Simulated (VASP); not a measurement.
# Ti (P6_3/mmc) in VASP: a series of runs

Runs on Ti. Level: PBEsol. Tasks: electric field gradients.

All numbers are computed with VASP 6.6.1; they aren't measurements. Logs are shortened: lines on timing, memory, paths and dates and some standing lists are left out, and cuts for length are marked.

## 1. The cell of the first run

It takes space group P6_3/mmc (No. 194, hexagonal). Conventional cell: a = 2.950 Å, b = 2.950 Å, c = 4.780 Å, α = 90.00°, β = 90.00°, γ = 120.00°. Ti (site symmetry -6m2) has 12 Ti at 2.93 to 2.95 Å within 3.9 Å.

## 2. Electric field gradients, PBEsol (zz strain of +2 %)

File INCAR:

```
SYSTEM = Ti
PREC = Accurate
ENCUT = 400
EDIFF = 1E-8
ISMEAR = -1
SIGMA = 0.05
LREAL = .FALSE.
LASPH = .TRUE.
NELM = 120
ALGO = Normal
ISIF = 2
LWAVE = .FALSE.
LCHARG = .FALSE.
GGA = PS
LEFG = .TRUE.
NBANDS = 19
GGA_COMPAT = .FALSE.
```

File KPOINTS:

```
Automatic mesh
0
G
  14 14 8
  0 0 0
```

File POSCAR:

```
Ti
1.0
    2.9499978604      0.0000000000      0.0000000000
   -1.4749989302      2.5547730882      0.0000000000
    0.0000000000      0.0000000000      4.7797200000
Ti
2
Direct
    0.3333333333      0.6666666667      0.2500000000
    0.6666666667      0.3333333333      0.7500000000
```

Potentials or basis: VASP PAW PBE potentials, release 64 (Ti_sv).

Started as:

```sh
$ cat potpaw_PBE.64/Ti_sv/POTCAR > POTCAR
$ mpirun -np 1 vasp_std > vasp.out
```

OUTCAR:

```text
SYSTEM = Ti
   PREC = Accurate
   ENCUT = 400
   EDIFF = 1E-8
   ISMEAR = -1
   LREAL = .FALSE.
   LASPH = .TRUE.
   NELM = 120
   ISIF = 2
   GGA = PS

 ion  position               nearest neighbor table
   1  0.333  0.667  0.250-
   2  0.667  0.333  0.750-

  LATTYP: Found a hexagonal cell.
 ALAT       =     2.9499978604
 C/A-ratio  =     1.6202452429

  Lattice vectors:

 A1 = (   2.9499978604,   0.0000000000,   0.0000000000)
 A2 = (  -1.4749989302,   2.5547730882,   0.0000000000)
 A3 = (   0.0000000000,   0.0000000000,   4.7797200000)

Analysis of symmetry for initial positions (statically):
=====================================================================
 Subroutine PRICEL returns:
 Original cell was already a primitive cell.

 Routine SETGRP: Setting up the symmetry group for a
 hexagonal supercell.

 Subroutine GETGRP returns: Found 24 space group operations
 (whereof 12 operations were pure point group operations)
 out of a pool of 24 trial point group operations.

The static configuration has the point symmetry D_3d.
 The point group associated with its full space group is D_6h.

Analysis of symmetry for dynamics (positions and initial velocities):
=====================================================================
 Subroutine PRICEL returns:
 Original cell was already a primitive cell.

 Routine SETGRP: Setting up the symmetry group for a
 hexagonal supercell.

 Subroutine GETGRP returns: Found 24 space group operations
 (whereof 12 operations were pure point group operations)
 out of a pool of 24 trial point group operations.

The dynamic configuration has the point symmetry D_3d.
 The point group associated with its full space group is D_6h.

 Subroutine INISYM returns: Found 24 space group operations
 (whereof 12 operations are pure point group operations),
 and found     1 'primitive' translations

----------------------------------------------------------------------------------------

                                     Primitive cell

  volume of cell :      36.0227

  direct lattice vectors                    reciprocal lattice vectors
     2.949997860  0.000000000  0.000000000     0.338983297  0.195712098  0.000000000
    -1.474998930  2.554773088  0.000000000     0.000000000  0.391424195  0.000000000
     0.000000000  0.000000000  4.779720000     0.000000000  0.000000000  0.209217276

  length of vectors
     2.949997860  2.949997860  4.779720000     0.391424195  0.391424195  0.209217276

  position of ions in fractional coordinates (direct lattice)
     0.333333333  0.666666667  0.250000000
     0.666666667  0.333333333  0.750000000

  ion indices of the primitive-cell ions
   primitive index   ion index
                 1           1
                 2           2

----------------------------------------------------------------------------------------

 KPOINTS: Automatic mesh

Automatic generation of k-mesh.
 Grid dimensions read from file:
 generate k-points for:   14   14    8

 Generating k-lattice:

  Cartesian coordinates                     Fractional coordinates (reciprocal lattice)
     0.024213093  0.013979436  0.000000000     0.071428571  0.000000000  0.000000000
     0.000000000  0.027958871  0.000000000     0.000000000  0.071428571  0.000000000
     0.000000000  0.000000000  0.026152160     0.000000000  0.000000000  0.125000000

  Length of vectors
     0.027958871  0.027958871  0.026152160

  Shift w.r.t. Gamma in fractional coordinates (k-lattice)
     0.000000000  0.000000000  0.000000000

 Subroutine IBZKPT returns following result:
 ===========================================

 Found    120 irreducible k-points:

 Following reciprocal coordinates:
            Coordinates               Weight
  0.000000  0.000000  0.000000      1.000000
  0.071429 -0.000000  0.000000      6.000000
  0.142857 -0.000000  0.000000      6.000000
  0.214286  0.000000  0.000000      6.000000
  0.285714 -0.000000  0.000000      6.000000
  0.357143 -0.000000  0.000000      6.000000
[... 16 lines left out ...]
  0.285714  0.285714  0.000000      6.000000
  0.357143  0.285714  0.000000      6.000000
 [... further k-points ...]
   k-points           NKPTS =    120   k-points in BZ     NKDIM =    120   number of bands    NBANDS=     19
   number of dos      NEDOS =    301   number of ions     NIONS =      2
   total plane-waves  NPLWV =  12800
   dimension x,y,z NGX =    20 NGY =   20 NGZ =   32
   dimension x,y,z NGXF=    40 NGYF=   40 NGZF=   64
   ions per type =               2
   NGX,Y,Z   is equivalent  to a cutoff of  11.27, 11.27, 11.13 a.u.
   NGXF,Y,Z  is equivalent  to a cutoff of  22.54, 22.54, 22.26 a.u.
 SYSTEM =  Ti
   PREC   = accura    normal or accurate (medium, high low for compatibility)
   ISTART =      0    job   : 0-new  1-cont  2-samecut
   ICHARG =      2    charge: 1-file 2-atom 10-const
   ISPIN  =      1    spin polarized calculation?
   LNONCOLLINEAR =      F non collinear calculations
   LSORBIT =      F    spin-orbit coupling
   LASPH  =      T    aspherical Exc in radial PAW
   ENCUT  =  400.0 eV  29.40 Ry    5.42 a.u.   4.81  4.81  7.79*2*pi/ulx,y,z
   NELM   =    120;   NELMIN=  2; NELMDL= -5     # of ELM steps
   EDIFF  = 0.1E-07   stopping-criterion for ELM
   LREAL  =      F    real-space projection
   EDIFFG = 0.1E-06   stopping-criterion for IOM
   NSW    =      0    number of steps for IOM
   IBRION =     -1    ionic relax: 0-MD 1-quasi-New 2-CG
   NFREE  =      0    steps in history (QN), initial steepest desc. (CG)
   ISIF   =      2    stress and relaxation
   ISYM   =      2    0-nonsym 1-usesym 2-fastsym
   POTIM  = 0.5000    time-step for ionic-motion
   TEBEG  =    0.0;   TEEND  =   0.0 temperature during run
   PSTRESS=    0.0 pullay stress
   NELECT =      24.0000    total number of electrons
   NUPDOWN=      -1.0000    fix difference up-down
   EMIN   =  10.00;   EMAX   =-10.00  energy-range for DOS
   EFERMI =   0.00;   METHOD = LEGACY
   ISMEAR =    -1;   SIGMA  =   0.05  broadening in eV -4-tet -1-fermi 0-gaus
   EFERMI_NEDOS =   21; number of points for ismear=-14 and -15
   IALGO  =     38    algorithm
   IMIX   =      4    mixing-type and parameters
     AMIX     =   0.40;   BMIX     =  1.00
     AMIX_MAG =   1.60;   BMIX_MAG =  1.00
  volume/ion in A,a.u.               =      18.01       121.55
  Fermi-wavevector in a.u.,A,eV,Ry     =   1.429837  2.701999 27.816196  2.044433
  Thomas-Fermi vector in A             =   2.549747
   LORBIT       =      0    0 simple, 1 ext, 2 COOP (PROOUT), +10 PAW based schemes
   GGA     = PS    functional components
   LHFCALC =     F    Hartree Fock is set to
   AEXX    =    0.0000 exact exchange contribution
   IVDW    =     0    specifies the selected vdW correction
   LEPSILON=     F    determine dielectric tensor
   LRPA    =     F    only Hartree local field effects (RPA)
 non-spin polarized calculation
  energy-cutoff  :      400.00
  volume of cell :       36.02
 maximum number of plane-waves:       672
 NGX is ok and might be reduce to    20

 number of electron      23.9999985 magnetization

 Free energy of the ion-electron system (eV)
  ---------------------------------------------------
  ext. energy  EPLUGINS =         0.00000000
  ---------------------------------------------------
  free energy    TOTEN  =       -16.60062546 eV

  energy without entropy =      -16.58294258  energy(sigma->0) =      -16.59178402

 E-fermi :   7.8300     XC(G=0): -11.4630

 val. band max:        7.7745382854   @ k =   0.2857   0.2143   0.3750
 cond. band min:       7.8308247185   @ k =   0.1429   0.0714   0.2500
 fundamental gap:      0.0562864331
 Fermi energy:         7.8299809157

 k-point     1 :       0.0000    0.0000    0.0000
  band No.  band energies     occupation
      1     -48.8398      2.00000
      2     -48.7290      2.00000
      3     -25.4868      2.00000
      4     -24.9019      2.00000
      5     -24.9019      2.00000
      6     -24.8779      2.00000
[... 11 lines left out ...]
     18       9.4949      0.00000
     19      10.8628      0.00000

 k-point     2 :       0.0714   -0.0000    0.0000
  band No.  band energies     occupation
      1     -48.8351      2.00000
      2     -48.7265      2.00000
      3     -25.4767      2.00000
      4     -24.9241      2.00000
      5     -24.9090      2.00000
      6     -24.8816      2.00000
[... 11 lines left out ...]
     18       9.4191      0.00000
     19      10.9007      0.00000

 k-point     3 :       0.1429   -0.0000    0.0000
  band No.  band energies     occupation
      1     -48.8217      2.00000
      2     -48.7206      2.00000
      3     -25.4477      2.00000
      4     -24.9865      2.00000
      5     -24.9285      2.00000
      6     -24.9072      2.00000
[... 11 lines left out ...]
     18       9.3967      0.00000
     19      10.9846      0.00000

 k-point     4 :       0.2143    0.0000    0.0000
  band No.  band energies     occupation
      1     -48.8023      2.00000
      2     -48.7126      2.00000
      3     -25.4030      2.00000
      4     -25.0774      2.00000
      5     -24.9967      2.00000
      6     -24.9557      2.00000
[... 11 lines left out ...]
     18       9.7897      0.00000
     19      11.0705      0.00000

 k-point     5 :       0.2857   -0.0000    0.0000
  band No.  band energies     occupation
      1     -48.7794      2.00000
      2     -48.7048      2.00000
      3     -25.3475      2.00000
      4     -25.1788      2.00000
      5     -25.0931      2.00000
      6     -24.9850      2.00000
[... 11 lines left out ...]
     18      10.2645      0.00000
     19      11.1362      0.00000
[... 334 lines left out ...]
      2     -48.6969      2.00000
      3     -25.2691      2.00000
      4     -25.2181      2.00000
      5     -25.2113      2.00000
      6     -25.0808      2.00000
[... 11 lines left out ...]
     18      11.0557      0.00000
     19      12.0098      0.00000

 k-point    22 :       0.3571    0.2143    0.0000
  band No.  band energies     occupation
      1     -48.7218      2.00000
      2     -48.6988      2.00000
      3     -25.2973      2.00000
      4     -25.2057      2.00000
      5     -25.1754      2.00000
      6     -25.1211      2.00000
[... 11 lines left out ...]
     18      11.0333      0.00000
     19      12.6492      0.00000

 k-point    23 :       0.2857    0.2857    0.0000
  band No.  band energies     occupation
      1     -48.7197      2.00000
      2     -48.6991      2.00000
      3     -25.2717      2.00000
      4     -25.2044      2.00000
      5     -25.1678      2.00000
      6     -25.1277      2.00000
[... 11 lines left out ...]
     18      11.0224      0.00000
     19      12.7266      0.00000

 k-point    24 :       0.3571    0.2857    0.0000
  band No.  band energies     occupation
      1     -48.7118      2.00000
      2     -48.7031      2.00000
      3     -25.2712      2.00000
      4     -25.1764      2.00000
      5     -25.1675      2.00000
      6     -25.1350      2.00000
[... 11 lines left out ...]
     18      10.8974      0.00000
     19      13.3721      0.00000

 [... further k-points ...]
[... 5 lines left out ...]
  --------------------------------------------------------------------------------------
  -------------------------------------------------------------------------------------
  Total       -1.7423324     -1.7423324     -2.3198344      0.0000000     -0.0000000      0.0000000
  in kB      -77.4934708    -77.4934708   -103.1789429      0.0000000     -0.0000000      0.0000000
  external PRESSURE =     -86.0552948 kB  Pullay stress =       0.0000000 kB

 VOLUME and BASIS-vectors are now :
 -----------------------------------------------------------------------------
  energy-cutoff  :      400.00
  volume of cell :       36.02
      direct lattice vectors                 reciprocal lattice vectors
     2.949997860  0.000000000  0.000000000     0.338983297  0.195712098  0.000000000
    -1.474998930  2.554773088  0.000000000     0.000000000  0.391424195  0.000000000
     0.000000000  0.000000000  4.779720000     0.000000000  0.000000000  0.209217276

 POSITION                                       TOTAL-FORCE (eV/Angst)
 -----------------------------------------------------------------------------------
     -0.00000      1.70318      1.19493         0.000000      0.000000      0.000000
      1.47500      0.85159      3.58479        -0.000000      0.000000      0.000000
 -----------------------------------------------------------------------------------
    total drift:                               -0.000000      0.000000     -0.000000

  FREE ENERGIE OF THE ION-ELECTRON SYSTEM (eV)
  ---------------------------------------------------
  free  energy   TOTEN  =       -16.6006254604 eV

  energy  without entropy=      -16.5829425788  energy(sigma->0) =      -16.59178402

 Electric field gradients (V/A^2)
---------------------------------------------------------------------
 ion       V_xx      V_yy      V_zz      V_xy      V_xz      V_yz
---------------------------------------------------------------------
   1      -6.218    -6.215    12.433     0.003     0.000    -0.000
   2      -6.218    -6.215    12.433     0.003    -0.000     0.000
---------------------------------------------------------------------

 Electric field gradients after diagonalization (V/A^2)
 (convention: |V_zz| > |V_xx| > |V_yy|)
----------------------------------------------------------------------
 ion       V_xx      V_yy      V_zz     asymmetry (V_yy - V_xx)/ V_zz
----------------------------------------------------------------------
   1      -6.219    -6.213    12.433       0.001
   2      -6.219    -6.213    12.433       0.001
----------------------------------------------------------------------

           NMR quadrupolar parameters

 Cq : quadrupolar parameter    Cq=e*Q*V_zz/h
 eta: asymmetry parameters     (V_yy - V_xx)/ V_zz
 Q  : nuclear electric quadrupole moment in mb (millibarn)
----------------------------------------------------------------------
 ion       Cq(MHz)       eta       Q (mb)
----------------------------------------------------------------------
   1       0.030       0.001       1.000
   2       0.030       0.001       1.000
----------------------------------------------------------------------
```

Run time: 1.8 min. Hardware: 1 thread of Intel Xeon (Emerald Rapids), shared host; peak memory 0.16 GiB.

Results:

| Property | Result |
| --- | --- |
| Free energy | -16.6006 eV |
| Pressure | -8.6 GPa |
| Band gap on the k mesh | zero (bands 12 and 13 overlap by 1.00 eV) |
| Largest electric field gradient by atom | Ti +12.4 V/Å² |

Electric field gradients, principal values (V/Å²):
```tsv
atom	least	middle	greatest (by size)
1 Ti	-6.213	-6.219	12.433
2 Ti	-6.213	-6.219	12.433
```

Caveat: the cell differs from its parent crystal (zz strain of +2 %); the cell stands under tension; without QUAD_EFG the Cq values of the log hold for a quadrupole moment of 1 mb, not for the nuclei; the PAW data sets were made with another functional, which shifts forces and pressure a little.

(Part 1 of 2 ends here.)

The gap in the log of VASP goes by the Fermi energy; the results here count the filled bands.